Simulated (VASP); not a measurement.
# ZnSe (Stilleite) (Imm2) in VASP: a series of runs

Runs on ZnSe (Stilleite). Level: PBEsol. Tasks: single point.

All numbers are computed with VASP 6.6.1; they aren't measurements. Logs are shortened: lines on timing, memory, paths and dates and some standing lists are left out, and cuts for length are marked.

## (1) The cell of the first run

It takes space group Imm2 (No. 44, orthorhombic). Conventional cell: a = 4.008 Å, b = 4.008 Å, c = 5.668 Å, α = 90.00°, β = 90.00°, γ = 90.00°. Within 3.1 Å of Zn (site symmetry mm2) lie 4 Se at 2.34 to 2.57 Å. Within 3.1 Å of Se (site symmetry mm2) lie 4 Zn at 2.34 to 2.57 Å.

## (2) Single point, PBEsol

Contents of INCAR:

```
  PREC = Accurate
  ENCUT = 520
  EDIFF = 1E-7
  ISMEAR = 0
  SIGMA = 0.01
  LREAL = F
  LASPH = T
  NELM = 100
  ALGO = Normal
  ISIF = 2
  LWAVE = F
  LCHARG = T
  GGA = PS
  LELF = T
  LVHAR = T
  NBANDS = 16
```

Contents of KPOINTS:

```
regular mesh
0
Gamma
  5 5 5
```

Contents of POSCAR:

```
ZnSe
1.0
    0.0000000000      2.8338000000      2.8338000000
    2.8338000000      0.0000000000      2.8338000000
    2.8338000000      2.8338000000      0.0000000000
Zn Se
1 1
Direct
    0.0352883055      0.0352883055     -0.0352883055
    0.2500000000      0.2500000000      0.2500000000
```

Potentials or basis: VASP PAW PBE potentials, release 64 (Zn, Se).

Run with:

```console
cat potpaw_PBE.64/Zn/POTCAR potpaw_PBE.64/Se/POTCAR > POTCAR
mpirun -np 1 vasp_std > vasp.out
```

OUTCAR:

```text
PREC = Accurate
   ENCUT = 520
   EDIFF = 1E-7
   ISMEAR = 0
   LREAL = F
   LASPH = T
   NELM = 100
   ISIF = 2
   GGA = PS

 ion  position               nearest neighbor table
   1  0.035  0.035  0.965-   2 2.34   2 2.34   2 2.57   2 2.57
   2  0.250  0.250  0.250-   1 2.34   1 2.34   1 2.57   1 2.57

  LATTYP: Found a face centered cubic cell.
 ALAT       =     5.6676000000

  Lattice vectors:

 A1 = (   0.0000000000,   2.8338000000,   2.8338000000)
 A2 = (   2.8338000000,   0.0000000000,   2.8338000000)
 A3 = (   2.8338000000,   2.8338000000,   0.0000000000)

Analysis of symmetry for initial positions (statically):
=====================================================================
 Subroutine PRICEL returns:
 Original cell was already a primitive cell.

 Routine SETGRP: Setting up the symmetry group for a
 face centered cubic supercell.

 Subroutine GETGRP returns: Found  4 space group operations
 (whereof  4 operations were pure point group operations)
 out of a pool of 48 trial point group operations.

The static configuration has the point symmetry C_2v.

Analysis of symmetry for dynamics (positions and initial velocities):
=====================================================================
 Subroutine PRICEL returns:
 Original cell was already a primitive cell.

 Routine SETGRP: Setting up the symmetry group for a
 face centered cubic supercell.

 Subroutine GETGRP returns: Found  4 space group operations
 (whereof  4 operations were pure point group operations)
 out of a pool of 48 trial point group operations.

The dynamic configuration has the point symmetry C_2v.

 Subroutine INISYM returns: Found  4 space group operations
 (whereof  4 operations are pure point group operations),
 and found     1 'primitive' translations

----------------------------------------------------------------------------------------

                                     Primitive cell

  volume of cell :      45.5132

  direct lattice vectors                    reciprocal lattice vectors
     0.000000000  2.833800000  2.833800000    -0.176441527  0.176441527  0.176441527
     2.833800000  0.000000000  2.833800000     0.176441527 -0.176441527  0.176441527
     2.833800000  2.833800000  0.000000000     0.176441527  0.176441527 -0.176441527

  length of vectors
     4.007598393  4.007598393  4.007598393     0.305605690  0.305605690  0.305605690

  position of ions in fractional coordinates (direct lattice)
     0.035288306  0.035288306  0.964711694
     0.250000000  0.250000000  0.250000000

  ion indices of the primitive-cell ions
   primitive index   ion index
                 1           1
                 2           2

----------------------------------------------------------------------------------------

 KPOINTS: regular mesh

Automatic generation of k-mesh.
 Grid dimensions read from file:
 generate k-points for:    5    5    5

 Generating k-lattice:

  Cartesian coordinates                     Fractional coordinates (reciprocal lattice)
    -0.035288305  0.035288305  0.035288305     0.200000000  0.000000000  0.000000000
     0.035288305 -0.035288305  0.035288305     0.000000000  0.200000000  0.000000000
     0.035288305  0.035288305 -0.035288305     0.000000000  0.000000000  0.200000000

  Length of vectors
     0.061121138  0.061121138  0.061121138

  Shift w.r.t. Gamma in fractional coordinates (k-lattice)
     0.000000000  0.000000000  0.000000000

 Subroutine IBZKPT returns following result:
 ===========================================

 Found     27 irreducible k-points:

 Following reciprocal coordinates:
            Coordinates               Weight
  0.000000  0.000000  0.000000      1.000000
  0.200000  0.000000  0.000000      4.000000
  0.000000  0.000000  0.200000      4.000000
  0.400000  0.000000  0.000000      4.000000
  0.000000  0.000000  0.400000      4.000000
  0.200000  0.200000  0.000000      2.000000
[... 16 lines left out ...]
  0.400000  0.400000 -0.200000      2.000000
 -0.400000  0.400000  0.200000      8.000000
 [... further k-points ...]
   k-points           NKPTS =     27   k-points in BZ     NKDIM =     27   number of bands    NBANDS=     16
   number of dos      NEDOS =    301   number of ions     NIONS =      2
   total plane-waves  NPLWV =  27000
   dimension x,y,z NGX =    30 NGY =   30 NGZ =   30
   dimension x,y,z NGXF=    60 NGYF=   60 NGZF=   60
   ions per type =               1   1
   NGX,Y,Z   is equivalent  to a cutoff of  12.44, 12.44, 12.44 a.u.
   NGXF,Y,Z  is equivalent  to a cutoff of  24.89, 24.89, 24.89 a.u.
 SYSTEM =  unknown system
   PREC   = accura    normal or accurate (medium, high low for compatibility)
   ISTART =      0    job   : 0-new  1-cont  2-samecut
   ICHARG =      2    charge: 1-file 2-atom 10-const
   ISPIN  =      1    spin polarized calculation?
   LNONCOLLINEAR =      F non collinear calculations
   LSORBIT =      F    spin-orbit coupling
   LASPH  =      T    aspherical Exc in radial PAW
   ENCUT  =  520.0 eV  38.22 Ry    6.18 a.u.   7.45  7.45  7.45*2*pi/ulx,y,z
   NELM   =    100;   NELMIN=  2; NELMDL= -5     # of ELM steps
   EDIFF  = 0.1E-06   stopping-criterion for ELM
   LREAL  =      F    real-space projection
   EDIFFG = 0.1E-05   stopping-criterion for IOM
   NSW    =      0    number of steps for IOM
   IBRION =     -1    ionic relax: 0-MD 1-quasi-New 2-CG
   NFREE  =      0    steps in history (QN), initial steepest desc. (CG)
   ISIF   =      2    stress and relaxation
   ISYM   =      2    0-nonsym 1-usesym 2-fastsym
   POTIM  = 0.5000    time-step for ionic-motion
   TEBEG  =    0.0;   TEEND  =   0.0 temperature during run
   PSTRESS=    0.0 pullay stress
   NELECT =      18.0000    total number of electrons
   NUPDOWN=      -1.0000    fix difference up-down
   EMIN   =  10.00;   EMAX   =-10.00  energy-range for DOS
   EFERMI =   0.00;   METHOD = LEGACY
   ISMEAR =     0;   SIGMA  =   0.01  broadening in eV -4-tet -1-fermi 0-gaus
   EFERMI_NEDOS =   21; number of points for ismear=-14 and -15
   IALGO  =     38    algorithm
   IMIX   =      4    mixing-type and parameters
     AMIX     =   0.40;   BMIX     =  1.00
     AMIX_MAG =   1.60;   BMIX_MAG =  1.00
  volume/ion in A,a.u.               =      22.76       153.57
  Fermi-wavevector in a.u.,A,eV,Ry     =   1.201673  2.270834 19.647073  1.444019
  Thomas-Fermi vector in A             =   2.337476
   LORBIT       =      0    0 simple, 1 ext, 2 COOP (PROOUT), +10 PAW based schemes
   GGA     = PS    functional components
   LHFCALC =     F    Hartree Fock is set to
   AEXX    =    0.0000 exact exchange contribution
   IVDW    =     0    specifies the selected vdW correction
   LEPSILON=     F    determine dielectric tensor
   LRPA    =     F    only Hartree local field effects (RPA)
 non-spin polarized calculation
 Gauss-broadening in eV      SIGMA  =   0.01
  energy-cutoff  :      520.00
  volume of cell :       45.51
 maximum number of plane-waves:      1244
 NGX is ok and might be reduce to    30
   NGX = 15   NGY = 15   NGZ = 15

 number of electron      18.0000008 magnetization

 Free energy of the ion-electron system (eV)
  ---------------------------------------------------
  ext. energy  EPLUGINS =         0.00000000
  ---------------------------------------------------
  free energy    TOTEN  =        -6.64366284 eV

  energy without entropy =       -6.64366284  energy(sigma->0) =       -6.64366284

 E-fermi :   1.7182     XC(G=0):  -9.5204

 val. band max:        1.6561652599   @ k =   0.0000   0.0000   0.0000
 cond. band min:       2.6904664955   @ k =   0.0000   0.0000   0.0000
 fundamental gap:      1.0343012355
 Fermi energy:         1.7182258221

 k-point     1 :       0.0000    0.0000    0.0000
  band No.  band energies     occupation
      1     -11.8199      2.00000
      2      -5.2430      2.00000
      3      -5.1332      2.00000
      4      -5.0225      2.00000
      5      -4.7651      2.00000
      6      -4.7528      2.00000
[... 8 lines left out ...]
     15      12.8852      0.00000
     16      12.9176      0.00000

 k-point     2 :       0.2000    0.0000    0.0000
  band No.  band energies     occupation
      1     -11.5848      2.00000
      2      -5.2064      2.00000
      3      -5.1156      2.00000
      4      -4.9937      2.00000
      5      -4.7660      2.00000
      6      -4.7467      2.00000
[... 8 lines left out ...]
     15      11.8801      0.00000
     16      12.2529      0.00000

 k-point     3 :       0.0000    0.0000    0.2000
  band No.  band energies     occupation
      1     -11.5625      2.00000
      2      -5.2275      2.00000
      3      -5.0677      2.00000
      4      -4.9931      2.00000
      5      -4.7672      2.00000
      6      -4.7609      2.00000
[... 8 lines left out ...]
     15      11.7309      0.00000
     16      12.3126      0.00000

 k-point     4 :       0.4000    0.0000    0.0000
  band No.  band energies     occupation
      1     -11.1491      2.00000
      2      -5.1537      2.00000
      3      -5.0855      2.00000
      4      -4.7584      2.00000
      5      -4.7563      2.00000
      6      -4.7091      2.00000
[... 8 lines left out ...]
     15      13.2733      0.00000
     16      13.6539      0.00000
[... 324 lines left out ...]
 k-point    22 :       0.0000   -0.4000    0.4000
  band No.  band energies     occupation
      1     -10.7540      2.00000
      2      -5.0853      2.00000
      3      -4.9353      2.00000
      4      -4.8584      2.00000
      5      -4.7313      2.00000
      6      -4.5126      2.00000
[... 8 lines left out ...]
     15      14.0235      0.00000
     16      16.3858      0.00000

 k-point    23 :       0.4000    0.4000   -0.2000
  band No.  band energies     occupation
      1     -10.7593      2.00000
      2      -5.0092      2.00000
      3      -4.9891      2.00000
      4      -4.8120      2.00000
      5      -4.7358      2.00000
      6      -4.5103      2.00000
[... 8 lines left out ...]
     15      14.2298      0.00000
     16      16.2766      0.00000

 k-point    24 :      -0.4000    0.4000    0.2000
  band No.  band energies     occupation
      1     -10.8322      2.00000
      2      -5.0594      2.00000
      3      -4.9992      2.00000
      4      -4.8026      2.00000
      5      -4.7561      2.00000
      6      -4.5490      2.00000
[... 8 lines left out ...]
     15      14.0425      0.00000
     16      16.5432      0.00000

 [... further k-points ...]
[... 5 lines left out ...]
  --------------------------------------------------------------------------------------
  -------------------------------------------------------------------------------------
  Total        0.1764319      0.1764319     -0.1069437      1.0637422      0.0000000      0.0000000
  in kB        6.2108381      6.2108381     -3.7646807     37.4463412      0.0000000      0.0000000
  external PRESSURE =       2.8856652 kB  Pullay stress =       0.0000000 kB

 VOLUME and BASIS-vectors are now :
 -----------------------------------------------------------------------------
  energy-cutoff  :      520.00
  volume of cell :       45.51
      direct lattice vectors                 reciprocal lattice vectors
     0.000000000  2.833800000  2.833800000    -0.176441527  0.176441527  0.176441527
     2.833800000  0.000000000  2.833800000     0.176441527 -0.176441527  0.176441527
     2.833800000  2.833800000  0.000000000     0.176441527  0.176441527 -0.176441527

 POSITION                                       TOTAL-FORCE (eV/Angst)
 -----------------------------------------------------------------------------------
      2.83380      2.83380      0.20000         0.000000      0.000000     -1.070502
      1.41690      1.41690      1.41690         0.000000      0.000000      1.070502
 -----------------------------------------------------------------------------------
    total drift:                               -0.000001     -0.000001     -0.000950

  FREE ENERGIE OF THE ION-ELECTRON SYSTEM (eV)
  ---------------------------------------------------
  free  energy   TOTEN  =        -6.6436628389 eV

  energy  without entropy=       -6.6436628389  energy(sigma->0) =       -6.64366284
```

Wall time 47 s (1 thread of AMD EPYC 7R13, shared host); peak memory 0.14 GiB.

Results:

```
Free energy            : -6.6437 eV
Pressure               : 0.3 GPa
Largest force          : 1.071 eV/Å
Band gap on the k mesh : 1.03 eV, direct
```

Forces on the atoms (eV/Å):
```
Zn   0.000  0.000 -1.071
Se   0.000  0.000  1.071
```

Caveat: the PAW data sets were made with another functional, which shifts forces and pressure a little.

## (3) Single point, PBEsol

Contents of INCAR:

```
SYSTEM = ZnSe
PREC     = Accurate       ! precision mode
ENCUT    = 520            ! plane-wave cutoff, eV
EDIFF    = 1E-6           ! SCF threshold, eV
ISMEAR   = 0              ! smearing method
SIGMA    = 0.01           ! smearing width, eV
LREAL    = .False.        ! projectors in reciprocal space
LASPH    = .True.         ! aspherical terms in the spheres
NELM     = 100            ! most SCF steps
ALGO     = Normal         ! electronic algorithm
ISIF     = 2              ! what is computed and relaxed
LWAVE    = .False.        ! write WAVECAR
LCHARG   = .True.         ! write CHGCAR
GGA      = PS             ! functional
LELF     = .True.         ! ELF
LVHAR    = .True.       
NBANDS   = 16             ! bands
```

Contents of KPOINTS:

```
regular mesh
0
Gamma
  5 5 5
  0 0 0
```

POSCAR, as its differences from that of step 2:

```diff
@@ -8,3 +8,3 @@
 Direct
-    0.0352883055      0.0352883055     -0.0352883055
+   -0.0352883055     -0.0352883055      0.0352883055
     0.2500000000      0.2500000000      0.2500000000
```

Potentials or basis: VASP PAW PBE potentials, release 64 (Zn, Se).

Run with:

```console
cat potpaw_PBE.64/Zn/POTCAR potpaw_PBE.64/Se/POTCAR > POTCAR
mpirun -np 1 vasp_std > vasp.out
```

It took 19 s on 1 thread of Intel Xeon 6975P-C, shared host; peak memory 0.18 GiB.

The run converged. Its results:

| Item | Value |
| --- | --- |
| Free energy | -6.6437 eV |
| Pressure | 0.3 GPa |
| Largest force | 1.071 eV/Å |
| Band gap on the k mesh | 1.03 eV, direct |

Forces in eV/Å, atoms in the order of the input:
```
Zn   0.000  0.000  1.071
Se   0.000  0.000 -1.071
```

Stress tensor (GPa, compression positive):
```
 0.62 -3.74  0.00
-3.74  0.62  0.00
 0.00  0.00 -0.38
```

Levels at points of the mesh, in eV from the valence-band top:
| k point | band 6 | band 7 | band 8 | band 9 | band 10 | band 11 | band 12 | band 13 |
| --- | --- | --- | --- | --- | --- | --- | --- | --- |
| (0.00, 0.00, 0.00) | -6.41 | -0.46 | -0.11 | 0.00 | 1.03 | 5.52 | 5.54 | 5.83 |

Caveat: the PAW data sets were made with another functional, which shifts forces and pressure a little. PBEsol gaps usually lie below the measured ones, often by a third to a half.
